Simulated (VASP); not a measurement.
Input of a VASP 6.6.1 run:

File INCAR:

```
PREC     = Accurate       # precision mode
ENCUT    = 400            # plane-wave cutoff, eV
EDIFF    = 1E-8           # SCF threshold, eV
ISMEAR   = -1             # smearing method
SIGMA    = 0.01           # smearing width, eV
LREAL    = F              # projectors in reciprocal space
LASPH    = T              # aspherical terms in the spheres
NELM     = 120            # most SCF steps
ALGO     = Normal         # electronic algorithm
ISIF     = 2              # what is computed and relaxed
LWAVE    = F              # write WAVECAR
LCHARG   = F              # write CHGCAR
GGA      = PE             # functional
LEFG     = T            
NBANDS   = 19             # bands
GGA_COMPAT= F
```

KPOINTS

```
regular mesh
0
Gamma
  10 10 5
```

Contents of POSCAR:

```
ZrS2
1.0
    3.6299990406     -0.0544499856     -0.0544499856
   -1.8621545911      3.1708963776     -0.0199300780
   -0.0877500000     -0.0877500000      5.8500000000
Zr S
1 2
Direct
    0.0000000000      0.0000000000      0.0000000000
    0.3333333333      0.6666666667      0.2492000000
    0.6666666667      0.3333333333      0.7508000000
```

Potentials or basis: VASP PAW PBE potentials, release 64 (Zr_sv, S).

The run is started by

```sh
$ cat potpaw_PBE.64/Zr_sv/POTCAR potpaw_PBE.64/S/POTCAR > POTCAR
$ mpirun -np 1 vasp_std > vasp.out
```

(1) Estimate the pressure.

(2) Predict the band gap on the k mesh.

(3) What does it give for the largest force?

Results:

(1) 3.1 GPa.

(2) 0.68 eV (least direct gap 1.32 eV).

(3) 0.399 eV/Å.

Caveat: the cell differs from its parent crystal (equal xy, yz and zx shear strains of -3 %); the cell stands under pressure; semilocal functionals underestimate gaps, and a narrow one can read as zero; without QUAD_EFG the Cq values of the log hold for a quadrupole moment of 1 mb, not for the nuclei.

The VASP run behind this (3 atoms in its input) took 4.6 min of wall time on one MPI rank of virtual AMD Turin. The host was shared with other jobs, which can slow a run.
